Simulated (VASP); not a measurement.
Here is a VASP 6.6.1 calculation.

File INCAR:

```
SYSTEM = LiH4IO2
PREC = Accurate ; ENCUT = 750
EDIFF = 1E-6 ; ISMEAR = -1
SIGMA = 0.02 ; LREAL = .False.
LASPH = .True. ; NELM = 120
ALGO = Normal ; ISIF = 2
LWAVE = .False. ; LCHARG = .True.
GGA = PE ; LELF = .True.
LVHAR = .True. ; NBANDS = 40
GGA_COMPAT = .False.
```

File KPOINTS:

```
regular mesh
0
Gamma
  5 4 4
  0 0 0
```

File POSCAR:

```
LiH4IO2
1.0
    5.4540000000      0.0000000000      0.0000000000
    2.6711800000      6.2990300000      0.0000000000
    1.1239800000      3.0893000000      6.1460400000
Li H I O
2 8 2 4
Direct
    0.2961326937      0.4073894608      0.4840455943
    0.7038673063      0.5926105392      0.5159544057
    0.9426088366      0.7448111822      0.1554532348
    0.0573911634      0.2551888178      0.8445467652
    0.0202446840      0.8497195366      0.2827221049
    0.9797553160      0.1502804634      0.7172778951
    0.5898078884      0.6036713453      0.1579102240
    0.4101921116      0.3963286547      0.8420897760
    0.7728118757      0.3469714844      0.3009348406
    0.2271881243      0.6530285156      0.6990651594
    0.2486146495      0.1320219794      0.2199591400
    0.7513853505      0.8679780206      0.7800408600
    0.9869578588      0.7090590492      0.3032315459
    0.0130421412      0.2909409508      0.6967684541
    0.6133643089      0.4771384797      0.3087924716
    0.3866356911      0.5228615203      0.6912075284
```

Potentials or basis: VASP PAW PBE potentials, release 64 (Li_sv, H, I, O).

The run is started by

```sh
$ cat potpaw_PBE.64/Li_sv/POTCAR potpaw_PBE.64/H/POTCAR potpaw_PBE.64/I/POTCAR potpaw_PBE.64/O/POTCAR > POTCAR
$ mpirun -np 1 vasp_std > vasp.out
```

(1) Estimate the band gap on the k mesh.

(2) Estimate the largest force.

(3) What does it give for the pressure?

Results:

(1) 3.87 eV.

(2) 0.094 eV/Å.

(3) 0.5 GPa.

Caveat: spin-orbit coupling is left out, which moves the levels of the heavy elements.

Cost: a run of the PBE single point behind this (16 atoms in its input) took 8 min of wall time on one MPI rank of Intel Xeon 6975P-C (Granite Rapids). The host was shared, so the time is rough.
